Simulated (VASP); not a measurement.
Ti3Al, 4 atoms in the cell. The structure is monoclinic, space group Pm (No. 6). Conventional cell: a = 2.861 Å, b = 9.051 Å, c = 2.861 Å, α = 90.00°, β = 120.00°, γ = 90.00°. Ti (site symmetry m) has 12 Ti at 2.51 to 3.06 Å within 3.3 Å. Ti (site symmetry 1) has 9 Ti at 2.51 to 3.06 Å and 3 Al at 2.78 to 2.86 Å within 3.3 Å. Al (site symmetry m) has 6 Ti at 2.78 to 2.86 Å and 6 Al at 2.86 Å within 3.7 Å.  This cell differs from its parent crystal: atoms displaced along several vibrational modes.

- Program: VASP 6.6.1
- Task: single point
- Functional: LDA
- Potentials or basis: VASP PAW LDA potentials, release 64 (Ti_sv, Al)
- Cutoff: 520 eV
- k mesh: 15 × 15 × 6
- Occupations: gaussian, width 0.15 eV
- Spin: no spin polarisation
- Dipole correction: no
- Further INCAR settings: ALGO = Fast; EDIFF = 1e-07; NBANDS = 28

Potentials or basis: VASP PAW LDA potentials, release 64 (Ti_sv, Al).

Launch:

```sh
$ cat potpaw_LDA.64/Ti_sv/POTCAR potpaw_LDA.64/Al/POTCAR > POTCAR
$ mpirun -np 1 vasp_std > vasp.out
```

Hardware: 1 thread of Intel(R) Xeon(R) 6975P-C (Granite Rapids), on a shared host.

How long does it take, and how much memory?

Run time: 31 min on 1 thread of Intel(R) Xeon(R) 6975P-C (Granite Rapids) (shared host), peak memory 0.68 GiB. Counts: scf iterations 61, k points 452.
